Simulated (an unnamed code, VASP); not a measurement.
# Two plane-wave programs on Ag

INCAR

```
ALGO = Normal ; EDIFF = 1E-6
ENCUT = 520 ; GGA = CA
ISIF = 2 ; ISMEAR = -1
LASPH = True ; LCHARG = False
LREAL = False ; LWAVE = False
NBANDS = 18 ; NELM = 100
PREC = Accurate ; SIGMA = 0.1
```

KPOINTS

```
k-points
0
Gamma
  14 14 8
```

POSCAR

```
Ag
1.0
    2.8373805348      0.0000000000      0.0000000000
   -1.4186902674      2.4572436234      0.0000000000
    0.0000000000      0.0000000000      4.6082470229
Ag
2
Direct
    0.3333333333      0.6666666667      0.2500000000
    0.6666666667      0.3333333333      0.7500000000
```

Input for the unnamed code:

```yaml
crystal:
  lattice:
    - [2.8373805348, 0.0, 0.0]
    - [-1.4186902674, 2.4572436234, 0.0]
    - [0.0, 0.0, 4.6082470229]
  atoms:
    - { symbol: Ag, position: [0.3333333333, 0.6666666667, 0.25] }
    - { symbol: Ag, position: [0.6666666667, 0.3333333333, 0.75] }
hamiltonian:
  xc: lda
  pseudopotentials:
    kind: paw
    paw:
      Ag: "pseudopotentials/Ag.paw"
basis:
  ecutwfc: 420
  fft_grid_basis: typed
kpoints:
  mp_grid: { grid: [14, 14, 8], shift: [0, 0, 0] }
magnetization:
  spin_polarized: false
scf:
  occupations: { method: fermi_dirac, width: 0.1 }
  lower_state_search: "off"
output:
  stress: true
```

Alike in both runs: task single point; functional LDA; k mesh 14 × 14 × 8; occupations fermi-dirac, width 0.1 eV; no spin polarisation.

|  | VASP | unnamed code |
| --- | --- | --- |
| version | VASP 6.6.1 | unnamed code |
| potentials or method | VASP PAW LDA potentials, release 64 (Ag), cutoff 520 eV | plane waves (420 eV) with PAW, scalar-relativistic |
| valence electrons in the cell | 22 | 38 |

```csv
,VASP,unnamed code,unnamed code less VASP
pressure (GPa),0.1,-0.1,-0.14
"traceless stress, the component that is largest in VASP (GPa)",0.58,0.60,+0.012
```

LDA's correlation is that of Perdew and Zunger in VASP and of Perdew and Wang (1992) in the unnamed code. VASP's potentials hold 22 valence electrons a cell and the unnamed code's 38, so a difference there can come from the potentials and not from the codes.
